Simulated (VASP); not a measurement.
# BiW (Pm-3m) in VASP: a series of runs

Runs on BiW. Level: PBE. Tasks: single point, relaxation of cell and atoms.

All numbers are computed with VASP 6.6.1; they aren't measurements. Logs are shortened: lines on timing, memory, paths and dates and some standing lists are left out, and cuts for length are marked.

## Step 1: The cell of the first run

The structure is cubic, space group Pm-3m (No. 221). Conventional cell: a = 3.440 Å, b = 3.440 Å, c = 3.440 Å, α = 90.00°, β = 90.00°, γ = 90.00°. Bi (site symmetry m-3m) has 8 W at 2.98 Å and 6 Bi at 3.44 Å within 3.9 Å. W (site symmetry m-3m) has 8 Bi at 2.98 Å and 6 W at 3.44 Å within 3.9 Å.

The cell was generated, and may not be a known phase.

## Step 2: Single point, PBE

INCAR

```
SYSTEM = BiW
PREC = Accurate ; ENCUT = 520
EDIFF = 1E-7 ; ISMEAR = 0
SIGMA = 0.1 ; LREAL = .FALSE.
LASPH = .TRUE. ; NELM = 100
ALGO = Fast ; ISIF = 2
LWAVE = .FALSE. ; LCHARG = .TRUE.
GGA = PE ; LELF = .TRUE.
LVHAR = .TRUE. ; NBANDS = 22
```

KPOINTS

```
Automatic mesh
0
G
  16 16 16
  0 0 0
```

POSCAR

```
BiW
1.0
    3.4396130534      0.0000000000      0.0000000000
    0.0000000000      3.4396130534      0.0000000000
    0.0000000000      0.0000000000      3.4396130534
Bi W
1 1
Direct
    0.5000000000      0.5000000000      0.5000000000
    0.0000000000      0.0000000000      0.0000000000
```

Potentials or basis: VASP PAW PBE potentials, release 64 (Bi_d, W_sv).

The run is started by

```bash
> cat potpaw_PBE.64/Bi_d/POTCAR potpaw_PBE.64/W_sv/POTCAR > POTCAR
> mpirun -np 1 vasp_std > vasp.out
```

OUTCAR:

```text
SYSTEM = BiW
   PREC = Accurate
   ENCUT = 520
   EDIFF = 1E-7
   ISMEAR = 0
   LREAL = .FALSE.
   LASPH = .TRUE.
   NELM = 100
   ISIF = 2
   GGA = PE

 ion  position               nearest neighbor table
   1  0.500  0.500  0.500-   2 2.98   2 2.98   2 2.98   2 2.98   2 2.98   2 2.98   2 2.98   2 2.98

   2  0.000  0.000  0.000-   1 2.98   1 2.98   1 2.98   1 2.98   1 2.98   1 2.98   1 2.98   1 2.98

  LATTYP: Found a simple cubic cell.
 ALAT       =     3.4396130534

  Lattice vectors:

 A1 = (   3.4396130534,   0.0000000000,   0.0000000000)
 A2 = (   0.0000000000,   3.4396130534,   0.0000000000)
 A3 = (   0.0000000000,   0.0000000000,   3.4396130534)

Analysis of symmetry for initial positions (statically):
=====================================================================
 Subroutine PRICEL returns:
 Original cell was already a primitive cell.

 Routine SETGRP: Setting up the symmetry group for a
 simple cubic supercell.

 Subroutine GETGRP returns: Found 48 space group operations
 (whereof 48 operations were pure point group operations)
 out of a pool of 48 trial point group operations.

The static configuration has the point symmetry O_h .

Analysis of symmetry for dynamics (positions and initial velocities):
=====================================================================
 Subroutine PRICEL returns:
 Original cell was already a primitive cell.

 Routine SETGRP: Setting up the symmetry group for a
 simple cubic supercell.

 Subroutine GETGRP returns: Found 48 space group operations
 (whereof 48 operations were pure point group operations)
 out of a pool of 48 trial point group operations.

The dynamic configuration has the point symmetry O_h .

 Subroutine INISYM returns: Found 48 space group operations
 (whereof 48 operations are pure point group operations),
 and found     1 'primitive' translations

----------------------------------------------------------------------------------------

                                     Primitive cell

  volume of cell :      40.6938

  direct lattice vectors                    reciprocal lattice vectors
     3.439613053  0.000000000  0.000000000     0.290730377  0.000000000  0.000000000
     0.000000000  3.439613053  0.000000000     0.000000000  0.290730377  0.000000000
     0.000000000  0.000000000  3.439613053     0.000000000  0.000000000  0.290730377

  length of vectors
     3.439613053  3.439613053  3.439613053     0.290730377  0.290730377  0.290730377

  position of ions in fractional coordinates (direct lattice)
     0.500000000  0.500000000  0.500000000
     0.000000000  0.000000000  0.000000000

  ion indices of the primitive-cell ions
   primitive index   ion index
                 1           1
                 2           2

----------------------------------------------------------------------------------------

 KPOINTS: Automatic mesh

Automatic generation of k-mesh.
 Grid dimensions read from file:
 generate k-points for:   16   16   16

 Generating k-lattice:

  Cartesian coordinates                     Fractional coordinates (reciprocal lattice)
     0.018170649  0.000000000  0.000000000     0.062500000  0.000000000  0.000000000
     0.000000000  0.018170649  0.000000000     0.000000000  0.062500000  0.000000000
     0.000000000  0.000000000  0.018170649     0.000000000  0.000000000  0.062500000

  Length of vectors
     0.018170649  0.018170649  0.018170649

  Shift w.r.t. Gamma in fractional coordinates (k-lattice)
     0.000000000  0.000000000  0.000000000

 Subroutine IBZKPT returns following result:
 ===========================================

 Found    165 irreducible k-points:

 Following reciprocal coordinates:
            Coordinates               Weight
  0.000000  0.000000  0.000000      1.000000
  0.062500  0.000000  0.000000      6.000000
  0.125000  0.000000  0.000000      6.000000
  0.187500  0.000000  0.000000      6.000000
  0.250000  0.000000  0.000000      6.000000
  0.312500  0.000000  0.000000      6.000000
[... 16 lines left out ...]
  0.437500  0.125000  0.000000     24.000000
  0.500000  0.125000  0.000000     12.000000
 [... further k-points ...]
   k-points           NKPTS =    165   k-points in BZ     NKDIM =    165   number of bands    NBANDS=     22
   number of dos      NEDOS =    301   number of ions     NIONS =      2
   total plane-waves  NPLWV =  21952
   dimension x,y,z NGX =    28 NGY =   28 NGZ =   28
   dimension x,y,z NGXF=    56 NGYF=   56 NGZF=   56
   ions per type =               1   1
   NGX,Y,Z   is equivalent  to a cutoff of  13.53, 13.53, 13.53 a.u.
   NGXF,Y,Z  is equivalent  to a cutoff of  27.07, 27.07, 27.07 a.u.
 SYSTEM =  BiW
   PREC   = accura    normal or accurate (medium, high low for compatibility)
   ISTART =      0    job   : 0-new  1-cont  2-samecut
   ICHARG =      2    charge: 1-file 2-atom 10-const
   ISPIN  =      1    spin polarized calculation?
   LNONCOLLINEAR =      F non collinear calculations
   LSORBIT =      F    spin-orbit coupling
   LASPH  =      T    aspherical Exc in radial PAW
   ENCUT  =  520.0 eV  38.22 Ry    6.18 a.u.   6.40  6.40  6.40*2*pi/ulx,y,z
   NELM   =    100;   NELMIN=  2; NELMDL= -5     # of ELM steps
   EDIFF  = 0.1E-06   stopping-criterion for ELM
   LREAL  =      F    real-space projection
   EDIFFG = 0.1E-05   stopping-criterion for IOM
   NSW    =      0    number of steps for IOM
   IBRION =     -1    ionic relax: 0-MD 1-quasi-New 2-CG
   NFREE  =      0    steps in history (QN), initial steepest desc. (CG)
   ISIF   =      2    stress and relaxation
   ISYM   =      2    0-nonsym 1-usesym 2-fastsym
   POTIM  = 0.5000    time-step for ionic-motion
   TEBEG  =    0.0;   TEEND  =   0.0 temperature during run
   PSTRESS=    0.0 pullay stress
   NELECT =      29.0000    total number of electrons
   NUPDOWN=      -1.0000    fix difference up-down
   EMIN   =  10.00;   EMAX   =-10.00  energy-range for DOS
   EFERMI =   0.00;   METHOD = LEGACY
   ISMEAR =     0;   SIGMA  =   0.10  broadening in eV -4-tet -1-fermi 0-gaus
   EFERMI_NEDOS =   21; number of points for ismear=-14 and -15
   IALGO  =     68    algorithm
   IMIX   =      4    mixing-type and parameters
     AMIX     =   0.40;   BMIX     =  1.00
     AMIX_MAG =   1.60;   BMIX_MAG =  1.00
  volume/ion in A,a.u.               =      20.35       137.31
  Fermi-wavevector in a.u.,A,eV,Ry     =   1.462282  2.763313 29.092926  2.138270
  Thomas-Fermi vector in A             =   2.578514
   LORBIT       =      0    0 simple, 1 ext, 2 COOP (PROOUT), +10 PAW based schemes
   GGA     = PE    functional components
   LHFCALC =     F    Hartree Fock is set to
   AEXX    =    0.0000 exact exchange contribution
   IVDW    =     0    specifies the selected vdW correction
   LEPSILON=     F    determine dielectric tensor
   LRPA    =     F    only Hartree local field effects (RPA)
 non-spin polarized calculation
 RMM-DIIS sequential band-by-band and
 Gauss-broadening in eV      SIGMA  =   0.10
  energy-cutoff  :      520.00
  volume of cell :       40.69
 maximum number of plane-waves:      1116
 NGX is ok and might be reduce to    28

 number of electron      28.9999999 magnetization

 Free energy of the ion-electron system (eV)
  ---------------------------------------------------
  ext. energy  EPLUGINS =         0.00000000
  ---------------------------------------------------
  free energy    TOTEN  =       -14.41357418 eV

  energy without entropy =      -14.40159064  energy(sigma->0) =      -14.40758241

 E-fermi :  11.0503     XC(G=0): -12.3657

 val. band max:       11.0490921313   @ k =   0.3750   0.2500   0.0625
 cond. band min:      11.0530194575   @ k =   0.5000   0.1875   0.1250
 fundamental gap:      0.0039273262
 Fermi energy:        11.0502682247

 k-point     1 :       0.0000    0.0000    0.0000
  band No.  band energies     occupation
      1     -63.1159      2.00000
      2     -27.2842      2.00000
      3     -27.2842      2.00000
      4     -27.2842      2.00000
      5     -11.9276      2.00000
      6     -11.9276      2.00000
[... 14 lines left out ...]
     21      21.3211      0.00000
     22      23.1953      0.00000

 k-point     2 :       0.0625    0.0000    0.0000
  band No.  band energies     occupation
      1     -63.1159      2.00000
      2     -27.2879      2.00000
      3     -27.2840      2.00000
      4     -27.2840      2.00000
      5     -11.9271      2.00000
      6     -11.9207      2.00000
[... 14 lines left out ...]
     21      21.4401      0.00000
     22      23.2875      0.00000

 k-point     3 :       0.1250    0.0000    0.0000
  band No.  band energies     occupation
      1     -63.1157      2.00000
      2     -27.2985      2.00000
      3     -27.2833      2.00000
      4     -27.2833      2.00000
      5     -11.9255      2.00000
      6     -11.9008      2.00000
[... 14 lines left out ...]
     21      21.8229      0.00000
     22      23.4990      0.00000

 k-point     4 :       0.1875    0.0000    0.0000
  band No.  band energies     occupation
      1     -63.1152      2.00000
      2     -27.3143      2.00000
      3     -27.2823      2.00000
      4     -27.2823      2.00000
      5     -11.9232      2.00000
      6     -11.8710      2.00000
[... 14 lines left out ...]
     21      22.5104      0.00000
     22      23.6445      0.00000

 k-point     5 :       0.2500    0.0000    0.0000
  band No.  band energies     occupation
      1     -63.1147      2.00000
      2     -27.3329      2.00000
      3     -27.2810      2.00000
      4     -27.2810      2.00000
      5     -11.9204      2.00000
      6     -11.8357      2.00000
[... 14 lines left out ...]
     21      22.6669      0.00000
     22      23.2373      0.00000

 k-point     6 :       0.3125    0.0000    0.0000
  band No.  band energies     occupation
      1     -63.1142      2.00000
      2     -27.3514      2.00000
      3     -27.2798      2.00000
      4     -27.2798      2.00000
      5     -11.9176      2.00000
      6     -11.8005      2.00000
[... 14 lines left out ...]
     21      21.3407      0.00000
     22      22.3208      0.00000

 k-point     7 :       0.3750    0.0000    0.0000
  band No.  band energies     occupation
      1     -63.1138      2.00000
      2     -27.3671      2.00000
      3     -27.2788      2.00000
      4     -27.2788      2.00000
      5     -11.9152      2.00000
      6     -11.7838      2.00000
[... 324 lines left out ...]
      6     -11.8257      2.00000
[... 14 lines left out ...]
     21      21.0062      0.00000
     22      23.2846      0.00000

 k-point    21 :       0.3125    0.1250    0.0000
  band No.  band energies     occupation
      1     -63.1139      2.00000
      2     -27.3498      2.00000
      3     -27.2933      2.00000
      4     -27.2785      2.00000
      5     -11.8993      2.00000
      6     -11.7909      2.00000
[... 14 lines left out ...]
     21      19.9739      0.00000
     22      22.3003      0.00000

 k-point    22 :       0.3750    0.1250    0.0000
  band No.  band energies     occupation
      1     -63.1135      2.00000
      2     -27.3652      2.00000
      3     -27.2921      2.00000
      4     -27.2774      2.00000
      5     -11.8969      2.00000
      6     -11.7970      2.00000
[... 14 lines left out ...]
     21      19.9367      0.00000
     22      21.3397      0.00000

 k-point    23 :       0.4375    0.1250    0.0000
  band No.  band energies     occupation
      1     -63.1132      2.00000
      2     -27.3755      2.00000
      3     -27.2913      2.00000
      4     -27.2767      2.00000
      5     -11.8954      2.00000
      6     -11.8023      2.00000
[... 14 lines left out ...]
     21      20.2004      0.00000
     22      20.5334      0.00000

 k-point    24 :       0.5000    0.1250    0.0000
  band No.  band energies     occupation
      1     -63.1131      2.00000
      2     -27.3791      2.00000
      3     -27.2910      2.00000
      4     -27.2764      2.00000
      5     -11.8949      2.00000
      6     -11.8041      2.00000
[... 14 lines left out ...]
     21      20.1683      0.00000
     22      20.3591      0.00000

 [... further k-points ...]

------------------------ aborting loop because EDIFF is reached ----------------------------------------

  FORCE on cell =-STRESS in cart. coord.  units (eV):
  Direction    XX          YY          ZZ          XY          YZ          ZX
  --------------------------------------------------------------------------------------
  -------------------------------------------------------------------------------------
  Total        0.0223573      0.0223573      0.0223573     -0.0000000     -0.0000000      0.0000000
  in kB        0.8802409      0.8802409      0.8802409     -0.0000000     -0.0000000      0.0000000
  external PRESSURE =       0.8802409 kB  Pullay stress =       0.0000000 kB

 VOLUME and BASIS-vectors are now :
 -----------------------------------------------------------------------------
  energy-cutoff  :      520.00
  volume of cell :       40.69
      direct lattice vectors                 reciprocal lattice vectors
     3.439613053  0.000000000  0.000000000     0.290730377  0.000000000  0.000000000
     0.000000000  3.439613053  0.000000000     0.000000000  0.290730377  0.000000000
     0.000000000  0.000000000  3.439613053     0.000000000  0.000000000  0.290730377

 POSITION                                       TOTAL-FORCE (eV/Angst)
 -----------------------------------------------------------------------------------
      1.71981      1.71981      1.71981         0.000000      0.000000      0.000000
      0.00000      0.00000      0.00000         0.000000      0.000000      0.000000
 -----------------------------------------------------------------------------------
    total drift:                                0.000000      0.000000      0.000000

  FREE ENERGIE OF THE ION-ELECTRON SYSTEM (eV)
  ---------------------------------------------------
  free  energy   TOTEN  =       -14.4135741750 eV

  energy  without entropy=      -14.4015906403  energy(sigma->0) =      -14.40758241
```

It took 2.5 min on 1 thread of Intel Xeon Platinum 8259CL at 2.50GHz (Skylake/Cascade Lake), shared host; peak memory 0.26 GiB.

What came out:

* Free energy: -14.4136 eV
* Pressure: 0.1 GPa
* Band gap on the k mesh: zero (an odd number of electrons rules out a gap without spin polarisation)

Caveat: spin-orbit coupling is left out, which moves the levels of the heavy elements.

## Step 3: Relaxation of cell and atoms, PBE

This run uses another cell than the first one, of 20.42 Å³/atom.

INCAR

```
SYSTEM = BiW
PREC = Accurate
ENCUT = 600
EDIFF = 1E-7
ISMEAR = 0
SIGMA = 0.1
LREAL = .FALSE.
LASPH = .TRUE.
NELM = 100
ALGO = Fast
ISIF = 3
LWAVE = .FALSE.
LCHARG = .FALSE.
GGA = PE
IBRION = 2
NSW = 100
EDIFFG = -0.01
```

KPOINTS

```
regular mesh
0
G
  16 16 16
  0 0 0
```

POSCAR

```
BiW
1.0
    3.4437910836      0.0000000000      0.0000000000
    0.0000000000      3.4437910836      0.0000000000
    0.0000000000      0.0000000000      3.4437910836
Bi W
1 1
Direct
    0.5000000000      0.5000000000      0.5000000000
    0.0000000000      0.0000000000      0.0000000000
```

Potentials or basis: VASP PAW PBE potentials, release 64 (Bi_d, W_sv).

The run is started by

```bash
> cat potpaw_PBE.64/Bi_d/POTCAR potpaw_PBE.64/W_sv/POTCAR > POTCAR
> mpirun -np 1 vasp_std > vasp.out
```

Wall time 5 min (1 thread of Intel Xeon Platinum 8259CL at 2.50GHz (Skylake/Cascade Lake), shared host); peak memory 0.29 GiB.

The run converged. Its results:

```yaml
Free_energy: -14.4137 eV
Relaxed_volume: 20.37 Å³/atom
Relaxed_cell: a = 3.441 Å, b = 3.441 Å, c = 3.441 Å, α = 90.00°, β = 90.00°, γ = 90.00°
Space_group_after_relaxing_to_0.1_Å: Pm-3m (No. 221)
Energy_gained_by_relaxing: 0.1 meV/atom
Ionic_steps: 3
Pressure_after_relaxing: 0.0 GPa
Band_gap_on_the_k_mesh: zero (an odd number of electrons rules out a gap without spin polarisation)
```

Step by step:
| step | energy change (eV) | largest force (eV/Å) | pressure (GPa) | volume (Å³) |
| --- | --- | --- | --- | --- |
| 1 | 0.0000 | 0.0000 | -0.37 | 40.84 |
| 2 | 0.0002 | 0.0000 | 0.63 | 40.56 |
| 3 | -0.0001 | 0.0000 | 0.01 | 40.74 |

Final structure:
```xyz
2
Lattice="3.4408 0.0000 0.0000 0.0000 3.4408 0.0000 0.0000 0.0000 3.4408" Properties=species:S:1:pos:R:3 pbc="T T T"
Bi    1.7204    1.7204    1.7204
W     0.0000    0.0000    0.0000
```

Levels at points of the mesh, in eV from the Fermi level:
| k point | band 11 | band 12 | band 13 | band 14 | band 15 | band 16 | band 17 | band 18 |
| --- | --- | --- | --- | --- | --- | --- | --- | --- |
| (0.00, 0.00, 0.00) | -2.57 | -2.57 | 0.74 | 0.74 | 0.74 | 0.79 | 0.79 | 0.79 |
| (0.50, 0.00, 0.00) | -7.67 | -2.28 | -2.12 | -2.12 | 0.71 | 1.90 | 5.96 | 6.74 |
| (0.50, 0.50, 0.00) | -4.48 | -4.48 | -2.96 | -0.34 | -0.34 | 1.40 | 2.06 | 2.87 |
| (0.50, 0.50, 0.50) | -5.49 | -5.49 | -5.49 | 2.17 | 2.17 | 2.42 | 2.42 | 2.42 |

Caveat: spin-orbit coupling is left out, which moves the levels of the heavy elements.
